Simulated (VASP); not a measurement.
## Sn8O16F (a cell with a defect): relaxation of the atoms with PBE

System: Sn8O16F (a cell with a defect).

```
Sn O F
1.0
     4.82746    4.82746    0.00000
    -4.82746    4.82746    0.00000
     0.00000    0.00000    6.47591
Sn O F
8 16 1
Direct
  0.00000 0.50000 0.25000
  0.50000 0.00000 0.25000
  0.00000 0.00000 0.00000
  0.50000 0.50000 0.00000
  0.00000 0.50000 0.75000
  0.50000 0.00000 0.75000
  0.00000 0.00000 0.50000
  0.50000 0.50000 0.50000
  0.00000 0.80660 0.25000
  0.50000 0.30660 0.25000
  0.00000 0.19340 0.25000
  0.50000 0.69340 0.25000
  0.30660 0.00000 0.00000
  0.80660 0.50000 0.00000
  0.19340 0.50000 0.00000
  0.69340 0.00000 0.00000
  0.00000 0.80660 0.75000
  0.50000 0.30660 0.75000
  0.00000 0.19340 0.75000
  0.50000 0.69340 0.75000
  0.30660 0.00000 0.50000
  0.80660 0.50000 0.50000
  0.19340 0.50000 0.50000
  0.69340 0.00000 0.50000
  0.25000 0.25000 0.12500
```

```json
{
 "Program": "VASP 6.6.1",
 "Task": "relaxation of the atoms",
 "Functional": "PBE",
 "Potentials or basis": "VASP PAW PBE potentials, release 64 (Sn_d, O, F)",
 "Cutoff": "520 eV",
 "k mesh": "1 × 1 × 1, shifted",
 "Occupations": "fermi-dirac, width 0.01 eV",
 "Spin": "no spin polarisation",
 "Dipole correction": "no",
 "Charge": "-1",
 "Further INCAR settings": "LREAL = Auto; ALGO = Normal; EDIFF = 1e-07; ISYM = -1; IBRION = 2; EDIFFG = -0.02; NSW = 90; NELECT = 216.0"
}
```

The energy gained by relaxing is 173.5 meV/atom. The ionic steps are 73. The largest force after relaxing is 0.020 eV/Å.

Forces on the atoms (eV/Å):
```
Sn   0.010 -0.011  0.002
Sn  -0.016  0.000  0.004
Sn  -0.006  0.011  0.012
Sn  -0.001 -0.011 -0.016
Sn   0.005  0.002  0.000
Sn   0.003 -0.006 -0.005
Sn  -0.010  0.011 -0.005
Sn   0.004 -0.010  0.006
O   -0.002  0.003  0.000
O   -0.011  0.005  0.002
O   -0.004  0.007  0.000
O   -0.003  0.007 -0.006
O    0.005 -0.012 -0.012
O   -0.007  0.005  0.000
O   -0.003  0.000  0.001
O    0.006  0.004 -0.002
O    0.001 -0.001  0.007
O   -0.004 -0.010 -0.001
O    0.003 -0.004 -0.002
O    0.001 -0.009  0.011
O    0.001  0.008  0.007
O   -0.001  0.014  0.006
O    0.009 -0.011  0.007
O    0.009 -0.003 -0.012
F    0.009  0.012 -0.003
```

The path:
```
step  energy change (eV)  largest force (eV/Å)  pressure (GPa)
   1              0.0000                5.5801           15.29
   3             -3.2933                2.8053           11.56
   5             -4.0705                1.0483            9.77
   7             -4.2181                0.3657            9.16
   9             -4.2710                0.2984            8.92
  11             -4.2994                0.2293            8.93
  13             -4.3076                0.1679            8.92
  15             -4.3122                0.1151            8.89
  17             -4.3160                0.1083            8.86
  19             -4.3180                0.0532            8.86
  21             -4.3189                0.0510            8.88
  23             -4.3193                0.0327            8.88
  25             -4.3196                0.0214            8.88
  27             -4.3199                0.0268            8.86
  29             -4.3203                0.0316            8.87
  31             -4.3204                0.0384            8.88
  33             -4.3208                0.0396            8.89
  35             -4.3210                0.0476            8.90
  37             -4.3220                0.0401            8.90
  39             -4.3219                0.2328            8.96
  41             -4.3236                0.1221            8.93
  43             -4.3252                0.0831            8.96
  45             -4.3269                0.0684            8.96
  47             -4.3271                0.0924            8.96
  49             -4.3289                0.0604            8.98
  51             -4.3290                0.0748            8.99
  53             -4.3306                0.0660            9.01
  55             -4.3319                0.0681            9.02
  57             -4.3332                0.0554            9.04
  59             -4.3339                0.0403            9.05
  61             -4.3347                0.0307            9.07
  63             -4.3354                0.0345            9.08
  65             -4.3359                0.0318            9.08
  67             -4.3363                0.0336            9.09
  69             -4.3368                0.0259            9.10
  71             -4.3372                0.0224            9.12
  73             -4.3374                0.0197            9.12
```

Final structure:
```
CELL_PARAMETERS angstrom
4.82746 4.82746 0.00000
-4.82746 4.82746 0.00000
0.00000 0.00000 6.47591
ATOMIC_POSITIONS crystal
Sn 0.01119 0.49057 0.24136
Sn 0.50268 0.99940 0.24615
Sn 0.00796 0.01130 0.01172
Sn 0.49917 0.49922 0.00245
Sn 0.00703 0.51035 0.74677
Sn 0.49692 0.99125 0.74928
Sn 0.99208 0.00189 0.50491
Sn 0.51256 0.49450 0.50089
O 0.00126 0.80747 0.25528
O 0.53731 0.30611 0.25390
O 0.92196 0.18987 0.27168
O 0.50875 0.68985 0.25428
O 0.31444 0.94575 0.99438
O 0.81205 0.50122 0.99582
O 0.19806 0.56708 0.98582
O 0.69512 0.99530 0.99528
O 0.99375 0.81699 0.75157
O 0.49783 0.30071 0.75464
O 0.00351 0.20039 0.75436
O 0.51379 0.68483 0.74518
O 0.30228 0.00544 0.49487
O 0.81758 0.51013 0.50018
O 0.20288 0.49478 0.49436
O 0.68435 0.98442 0.50539
F 0.21548 0.25120 0.11451
```

Levels at points of the mesh, in eV from the Fermi level:
| k point | band 106 | band 107 | band 108 | band 109 | band 110 | band 111 |
| --- | --- | --- | --- | --- | --- | --- |
| (0.25, 0.25, 0.25) | -0.75 | -0.54 | -0.32 | 2.11 | 3.64 | 3.78 |

It took 66 min on 1 thread of Intel(R) Xeon(R) Platinum 8488C (Sapphire Rapids) (shared host), peak memory 0.4 GiB.

Caveat: the cell carries a net charge on a neutralising background, which shifts energy and pressure; the cell is charged against a uniform background, so pressure and absolute levels hang on convention; spin-orbit coupling is left out, which moves the levels of the heavy elements.
